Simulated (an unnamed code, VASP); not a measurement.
Two plane-wave programs on Rb3W

```xyz
4
Lattice="5.7347 0.0000 0.0000 0.0000 5.7347 0.0000 0.0000 0.0000 5.7347" Properties=species:S:1:pos:R:3 pbc="T T T"
Rb    0.0000    2.8674    2.8674
Rb    2.8674    0.0000    2.8674
Rb    2.8674    2.8674    0.0000
W     0.0000    0.0000    0.0000
```

Alike in both runs: functional PBE; k mesh 8 × 8 × 8; occupations gaussian, width 0.1 eV; no spin polarisation.

The unnamed code relaxed the structure, and its values are those at the end. VASP's run is a single point on that final structure, the one shown.

|  | VASP | unnamed code |
| --- | --- | --- |
| version | VASP 6.6.1 | unnamed code |
| potentials or method | VASP PAW PBE potentials, release 64 (Rb_sv, W_sv) | scalar-relativistic, plane waves, PAW |
| plane-wave cutoff (eV) | 520 | 420 |
| valence electrons in the cell | 41 | 41 |

```tsv
	VASP	unnamed code	unnamed code less VASP
gap on the k mesh at the Fermi level (eV)	none	none	-
pressure (GPa)	0.0	0.0	-0.01
```

A gap of «none» marks a metal or a gap that the smearing closes. The functional is the same, so the differences come from potentials, cutoffs and numerics.

Neither program's run includes spin-orbit coupling.

Time and hardware:

- unnamed code: 32 s of wall time on 1 thread of an Arm Neoverse V2, started by `dft run input.yaml --threads 1 --pin off --max-ram 2560MiB --backend cpu --events-out ev --progress --plain --runs-dir out`.

Each time is that of a single run on a host shared with other jobs, which can slow it. The unnamed code's time covers its whole relaxation, of 4 steps. The unnamed code was a development build.
